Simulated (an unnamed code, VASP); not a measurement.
# Ni in VASP and in the unnamed code

```
CELL_PARAMETERS angstrom
0.00000 1.76920 1.76920
1.76920 0.00000 1.76920
3.53840 3.53840 0.00000
ATOMIC_POSITIONS crystal
Ni 0.00000 0.00000 0.00000
Ni 0.00000 0.00000 0.50000
```

Change from the starting cell: parallel moments scaled by 0.2, plain SCF.

Alike in both runs: task single point; functional r2SCAN; k mesh 14 × 14 × 7; occupations fermi-dirac, width 0.05 eV; collinear spin.

|  | VASP | unnamed code |
| --- | --- | --- |
| version | VASP 6.6.1 | unnamed code |
| potentials or method | VASP PAW PBE potentials, release 64 (Ni) | PAW, plane waves, scalar-relativistic |
| plane-wave cutoff (eV) | 660 | 500 |
| valence electrons in the cell | 20 | 36 |

|  | VASP | unnamed code | unnamed code less VASP |
| --- | --- | --- | --- |
| pressure (GPa) | -9.6 | -9.8 | -0.18 |
| net moment per atom (μB) | 0.75 | 0.76 | +0.009 |
| size of the moment on the site where the two differ most (μB) | 0.78 | 0.83 | +0.054 |

VASP's potentials were made for PBE, not for r2SCAN. Site moments also hang on the region over which each program counts them. With one functional, cell and mesh, what is left measures potentials, basis and numerics. VASP's potentials hold 20 valence electrons a cell and the unnamed code's 36, so a difference there can come from the potentials and not from the codes. The unnamed code's warnings: stability check not made.

Run times:

- unnamed code: 31 s of wall time on 2 threads of an Arm Neoverse V1, started by `dft run input.yaml --threads 2 --pin off --max-ram 5120MiB --backend cpu --events-out ev --progress --plain --runs-dir out`.

Each run was timed once on a host shared with other jobs, which can slow it. A run may also have computed things that aren't shown. The unnamed code was a development build. These times show the scale of the cost.
